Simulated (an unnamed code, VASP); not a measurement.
## P in VASP and in the unnamed code

File INCAR:

```
  PREC = Accurate
  ENCUT = 520
  EDIFF = 1E-6
  ISMEAR = 0
  SIGMA = 0.01
  LREAL = F
  LASPH = T
  NELM = 100
  ALGO = Normal
  ISIF = 2
  LWAVE = F
  LCHARG = F
  LDIPOL = T
  IDIPOL = 3
  DIPOL = 0.5 0.5 0.500
  GGA = PE
  IVDW = 12
  NBANDS = 30
```

File KPOINTS:

```
regular mesh
0
Gamma
  10 8 1
```

File POSCAR:

```
P
1.0
    3.3068532049      0.0000000000      0.0000000000
    0.0000000000      4.3241727665      0.0000000000
    0.0000000000      0.0000000000     40.5322294432
P
8
Direct
    0.0000000000      0.5784588829      0.4107252123
    0.5000000000      0.9215411171      0.4107252123
    0.5000000000      0.0777945580      0.4635943142
    0.0000000000      0.4222054420      0.4635943142
    0.5000000000      0.5777945580      0.5364056858
    0.0000000000      0.9222054420      0.5364056858
    0.0000000000      0.0784588829      0.5892747877
    0.5000000000      0.4215411171      0.5892747877
```

Input for the unnamed code:

```yaml
crystal:
  lattice:
    - [3.30685327, 0.0, 0.0]
    - [0.0, 4.3241723287, 0.0]
    - [0.0, 0.0, 40.5322295593]
  atoms:
    - { symbol: P, position: [0.0, 0.5784588627, 0.4107252132] }
    - { symbol: P, position: [0.5, 0.9215411373, 0.4107252132] }
    - { symbol: P, position: [0.5, 0.0777945423, 0.4635943145] }
    - { symbol: P, position: [0.0, 0.4222054577, 0.4635943145] }
    - { symbol: P, position: [0.5, 0.5777945423, 0.5364056855] }
    - { symbol: P, position: [0.0, 0.9222054577, 0.5364056855] }
    - { symbol: P, position: [0.0, 0.0784588627, 0.5892747868] }
    - { symbol: P, position: [0.5, 0.4215411373, 0.5892747868] }
  periodic: [true, true, false]
basis:
  ecutwfc: 420
kpoints:
  mp_grid: { grid: [10, 8, 1] }
  band_path: { path: [VBM, CBM], npoints: 2 }
hamiltonian:
  xc: pbe
  dispersion: d3bj
scf:
  occupations: { method: gaussian, width: 0.01 }
output:
  forces: true
  stress: true
  eigenvalues: true
```

Alike in both runs: task single point; functional PBE; dispersion D3(BJ); k mesh 10 × 8 × 1; occupations gaussian, width 0.01 eV; no spin polarisation.

```csv
,VASP,unnamed code
version,VASP 6.6.1,unnamed code
potentials or method,"VASP PAW PBE potentials, release 64 (P)","scalar-relativistic, plane waves, PAW"
plane-wave cutoff (eV),520,420
valence electrons in the cell,40,40
```

|  | VASP | unnamed code | unnamed code less VASP |
| --- | --- | --- | --- |
| gap on the k mesh at the Fermi level (eV) | 0.12 | 0.11 | -0.018 |
| least direct gap on the mesh (eV) | 0.12 | 0.11 | -0.018 |
| rms of the force components (eV/Å) | 0.032 | 0.000 | -0.0322 |

Atom by atom the forces differ by 0.032 eV/Å (rms over components).

Time and hardware:

- unnamed code: 26 s of wall time on 2 threads of an Intel Xeon Platinum 8488C (Sapphire Rapids), started by `dft run input.yaml --threads 2 --pin off --max-ram 5120MiB --backend cpu --events-out ev --progress --plain --runs-dir out`.

Each time is that of a single run on a host shared with other jobs, which can slow it. A run may also have computed things that aren't shown. The unnamed code was a development build. These times show the scale of the cost.
